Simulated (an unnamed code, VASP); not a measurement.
ZnS in VASP and in the unnamed code

The input INCAR:

```
SYSTEM = ZnS
  ALGO = Normal
  EDIFF = 1E-6
  ENCUT = 500
  GGA = PE
  GGA_COMPAT = .FALSE.
  ISIF = 2
  ISMEAR = 0
  IVDW = 12
  LASPH = .TRUE.
  LCHARG = .TRUE.
  LELF = .TRUE.
  LREAL = .FALSE.
  LVHAR = .TRUE.
  LWAVE = .FALSE.
  NBANDS = 26
  NELM = 120
  PREC = Accurate
  SIGMA = 0.05
```

Contents of KPOINTS:

```
k-points
0
G
  8 8 4
  0 0 0
```

The input POSCAR:

```
ZnS
1.0
    3.8068506073      0.0000000000      0.0000000000
   -1.9034253037      3.2968293343      0.0000000000
    0.0000000000      0.0000000000      6.2475893693
Zn S
2 2
Direct
    0.3333333333      0.6666666667      0.0054009072
    0.6666666667      0.3333333333      0.5054009072
    0.3333333333      0.6666666667      0.3795990928
    0.6666666667      0.3333333333      0.8795990928
```

Input for the unnamed code:

```yaml
crystal:
  lattice:
    - [3.806850607272, 4.994563728301e-11, 4.342120844194e-19]
    - [-1.903425303679, 3.296829334284, -2.215628992381e-19]
    - [7.102805037382e-19, -8.418332175869e-21, 6.247589369336]
  atoms:
    - { symbol: Zn, position: [0.3333333333333, 0.6666666666667, 0.00540090717495] }
    - { symbol: Zn, position: [0.6666666666667, 0.3333333333333, 0.5054009071749] }
    - { symbol: S, position: [0.3333333333333, 0.6666666666667, 0.3795990928251] }
    - { symbol: S, position: [0.6666666666667, 0.3333333333333, 0.879599092825] }
basis:
  ecutwfc: 420
  ecutrho_ratio: 4
kpoints:
  mp_grid: { grid: [8, 8, 4] }
hamiltonian:
  xc: pbe
  dispersion: d3bj
scf:
  occupations: { method: gaussian, width: 0.05 }
output:
  forces: true
  stress: true
  write_density: true
  write_potential: true
  elf: true
  volumetric_format: npy
```

Alike in both runs: task single point; functional PBE; dispersion D3(BJ); k mesh 8 × 8 × 4; occupations gaussian, width 0.05 eV; no spin polarisation.

|  | VASP | unnamed code |
| --- | --- | --- |
| version | VASP 6.6.1 | unnamed code |
| potentials or method | VASP PAW PBE potentials, release 64 (Zn, S) | scalar-relativistic, plane waves, PAW |
| plane-wave cutoff (eV) | 500 | 420 |
| valence electrons in the cell | 36 | 36 |

|  | VASP | unnamed code | unnamed code less VASP |
| --- | --- | --- | --- |
| gap on the k mesh at the Fermi level (eV) | 2.21 | 2.21 | -0.005 |
| pressure (GPa) | -0.5 | -0.6 | -0.15 |

Cost of the runs:

- unnamed code: 1.9 s of wall time on 4 threads of an Arm Neoverse V1, started by `dft run input.yaml --threads 4 --pin off --max-ram 8192MiB --backend cpu --events-out ev --progress --plain --runs-dir out`.

Each run was timed once on a host shared with other jobs, which can slow it. A run may also have computed things that aren't shown. The unnamed code was a development build. These times show the scale of the cost.
